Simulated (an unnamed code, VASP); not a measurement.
**Two plane-wave programs on Al3Cu**

INCAR

```
SYSTEM = Al3Cu
PREC = Accurate ; ENCUT = 520
EDIFF = 1E-7 ; ISMEAR = 0
SIGMA = 0.15 ; LREAL = .FALSE.
LASPH = .TRUE. ; NELM = 80
ALGO = Normal ; ISIF = 2
LWAVE = .FALSE. ; LCHARG = .FALSE.
GGA = CA ; NBANDS = 18
```

KPOINTS

```
Automatic mesh
0
G
  12 12 12
  0 0 0
```

POSCAR

```
Al3Cu
1.0
    3.8548798307      0.0000000000      0.0000000000
    0.0000000000      3.8548798307      0.0000000000
    0.0000000000      0.0000000000      3.8548798307
Al Cu
3 1
Direct
    0.0000000000      0.5000000000      0.5000000000
    0.5000000000      0.0000000000      0.5000000000
    0.5000000000      0.5000000000      0.0000000000
    0.0000000000      0.0000000000      0.0000000000
```

Input for the unnamed code:

```yaml
crystal:
  lattice:
    - [3.8548798307, 0.0, 0.0]
    - [0.0, 3.8548798307, 0.0]
    - [0.0, 0.0, 3.8548798307]
  atoms:
    - { symbol: Al, position: [0.0, 0.5, 0.5] }
    - { symbol: Al, position: [0.5, 0.0, 0.5] }
    - { symbol: Al, position: [0.5, 0.5, 0.0] }
    - { symbol: Cu, position: [0.0, 0.0, 0.0] }
basis:
  ecutwfc: 520.0
kpoints:
  mp_grid: { grid: [12, 12, 12] }
hamiltonian:
  xc: lda
  pseudopotentials: { kind: paw, paw: { folder: soft_1 } }
scf:
  occupations: { method: gaussian, width: 0.15 }
output:
  forces: true
  stress: true
  eigenvalues: true
```

Alike in both runs: task single point; functional LDA; k mesh 12 × 12 × 12; occupations gaussian, width 0.15 eV; no spin polarisation.

|  | VASP | unnamed code |
| --- | --- | --- |
| version | VASP 6.6.1 | unnamed code |
| potentials or method | VASP PAW LDA potentials, release 64 (Al, Cu), cutoff 520 eV | scalar-relativistic, plane waves, PAW |
| valence electrons in the cell | 20 | 28 |

The unnamed code gave:

| Property | Result |
| --- | --- |
| gap on the k mesh at the Fermi level (eV) | none |
| pressure (GPa) | 0.0 |

Q: What did VASP give for the same quantities?

A: gap on the k mesh at the Fermi level (eV): none; pressure (GPa): 0.3.

LDA's correlation is that of Perdew and Zunger in VASP and of Perdew and Wang (1992) in the unnamed code. A gap of «none» marks a metal or a gap that the smearing closes. VASP's potentials hold 20 valence electrons a cell and the unnamed code's 28, so a difference there can come from the potentials and not from the codes.

How long it took:

|  | unnamed code | VASP |
| --- | --- | --- |
| wall time | 7.2 s | not given |
| run on | 2 threads | 1 core |
| processor | Arm Neoverse N1 | AMD EPYC 7R43 (Zen 3) |
| launch command | `dft run input.yaml --threads 2 --pin off --max-ram 4096MiB --backend cpu --events-out ev --progress --plain --runs-dir out` | `mpirun -np 1 vasp_std > vasp.out` |

Each time is that of a single run on a shared host, so it is rough. A time includes anything else that the run computed. The unnamed code was a development build. These times show the scale of the cost.
